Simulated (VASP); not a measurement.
Mg2CdS3, 6 atoms in the cell. Symmetry: Immm, No. 71, orthorhombic system. Conventional cell: a = 3.777 Å, b = 5.324 Å, c = 11.314 Å, α = 90.00°, β = 90.00°, γ = 90.00°. Mg (site symmetry mm2) has 6 S at 2.62 to 2.66 Å within 3.5 Å. Cd (site symmetry mmm) has 6 S at 2.66 to 2.73 Å within 3.5 Å. Within 3.5 Å of S (site symmetry mm2) lie 4 Mg at 2.62 to 2.66 Å and 2 Cd at 2.73 Å. S (site symmetry mmm) has 4 Mg at 2.66 Å and 2 Cd at 2.66 Å within 3.5 Å. 

| Item | Value |
| --- | --- |
| Program | VASP 6.6.1 |
| Task | single point |
| Functional | PBE |
| Potentials or basis | VASP PAW PBE potentials, release 64 (Mg, Cd, S) |
| Cutoff | 600 eV |
| k mesh | 4 × 4 × 4 |
| Occupations | gaussian, width 0.15 eV |
| Spin | no spin polarisation |
| Dipole correction | no |
| Further INCAR settings | ALGO = Normal; EDIFF = 1e-06; NBANDS = 26 |

Potentials or basis: VASP PAW PBE potentials, release 64 (Mg, Cd, S).

Run with:

```bash
$ cat potpaw_PBE.64/Mg/POTCAR potpaw_PBE.64/Cd/POTCAR potpaw_PBE.64/S/POTCAR > POTCAR
$ mpirun -np 1 vasp_std > vasp.out
```

Hardware: 1 thread of Intel(R) Xeon(R) Processor (Emerald Rapids) (shared host).

Task: Estimate the wall time of this run.

Result: It took 2.2 min on 1 thread of Intel(R) Xeon(R) Processor (Emerald Rapids), on a shared host, peak memory 0.42 GiB. Counts: scf iterations 14, k points 18.
